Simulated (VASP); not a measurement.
Write the native input for VASP 6.6.1 that does the following.

| Item | Value |
| --- | --- |
| Task | relaxation of cell and atoms |
| Functional | r2SCAN |
| Dispersion | rVV10 |
| Potentials or basis | VASP PAW PBE potentials, release 64 (W_sv, Se) |
| Cutoff | 600 eV |
| k mesh | 9 × 9 × 2 |
| Occupations | gaussian, width 0.02 eV |
| Spin | no spin polarisation |
| Dipole correction | no |
| Further INCAR settings | ALGO = Normal; EDIFF = 1e-06; IBRION = 2; EDIFFG = -0.002; NSW = 100; ISIF = 3 |

Crystal: WSe2.

```xyz
6
Lattice="3.2900 0.0000 0.0000 -1.6450 2.8492 0.0000 0.0000 0.0000 12.9700" Properties=species:S:1:pos:R:3 pbc="T T T"
W     0.0000    1.8995    3.2425
W     1.6450    0.9497    9.7275
Se    0.0000    1.8995    8.0544
Se    1.6450    0.9497    1.5694
Se    0.0000    1.8995   11.4006
Se    1.6450    0.9497    4.9156
```

These files were run (other wordings do the same):

POSCAR

```
WSe2
1.0
    3.2900000000      0.0000000000      0.0000000000
   -1.6450000000      2.8492235785      0.0000000000
    0.0000000000      0.0000000000     12.9700000000
W Se
2 4
Direct
    0.3333333333      0.6666666667      0.2500000000
    0.6666666667      0.3333333333      0.7500000000
    0.3333333333      0.6666666667      0.6210000000
    0.6666666667      0.3333333333      0.1210000000
    0.3333333333      0.6666666667      0.8790000000
    0.6666666667      0.3333333333      0.3790000000
```

INCAR.step1

```
SYSTEM = WSe2
PREC = Accurate
ENCUT = 600
ISMEAR = 0
SIGMA = 0.02
LREAL = .False.
LASPH = .True.
NELM = 80
GGA = PE
ALGO = Normal
EDIFF = 1E-4
LWAVE = .True.
LCHARG = .False.
```

INCAR.step2

```
SYSTEM = WSe2
PREC = Accurate
ENCUT = 600
EDIFF = 1E-6
ISMEAR = 0
SIGMA = 0.02
LREAL = .False.
LASPH = .True.
NELM = 80
ALGO = Normal
ISIF = 3
LWAVE = .False.
LCHARG = .False.
METAGGA = R2SCAN
LMIXTAU = .True.
LUSE_VDW = .True.
IVDW_NL = 2
BPARAM = 11.95
CPARAM = 0.0093
IBRION = 2
NSW = 100
EDIFFG = -0.002
ISTART = 1
```

KPOINTS

```
regular mesh
0
Gamma
  9 9 2
  0 0 0
```

Potentials or basis: VASP PAW PBE potentials, release 64 (W_sv, Se).

The run is started by

```sh
$ cat potpaw_PBE.64/W_sv/POTCAR potpaw_PBE.64/Se/POTCAR > POTCAR
$ cp INCAR.step1 INCAR
$ mpirun -np 1 vasp_std > vasp.out
$ cp INCAR.step2 INCAR
$ mpirun -np 1 vasp_std > vasp.out
```

It gave:

```yaml
Relaxed_volume: 20.78 Å³/atom
Relaxed_cell: a = 3.306 Å, b = 3.306 Å, c = 13.176 Å, α = 90.00°, β = 90.00°, γ = 120.00°
Space_group_after_relaxing_to_0.1_Å: P6_3/mmc (No. 194)
Energy_gained_by_relaxing: 1.8 meV/atom
Ionic_steps: 27
Pressure_after_relaxing: 0.0 GPa
Band_gap_on_the_k_mesh: 1.23 eV (least direct gap 1.60 eV)
```

Caveat: the PAW data sets were made with another functional, which shifts forces and pressure a little; spin-orbit coupling is left out, which moves the levels of the heavy elements.

It took 72 min on 1 thread of Intel(R) Xeon(R) 6975P-C (Granite Rapids), with other jobs on the host, peak memory 0.65 GiB.
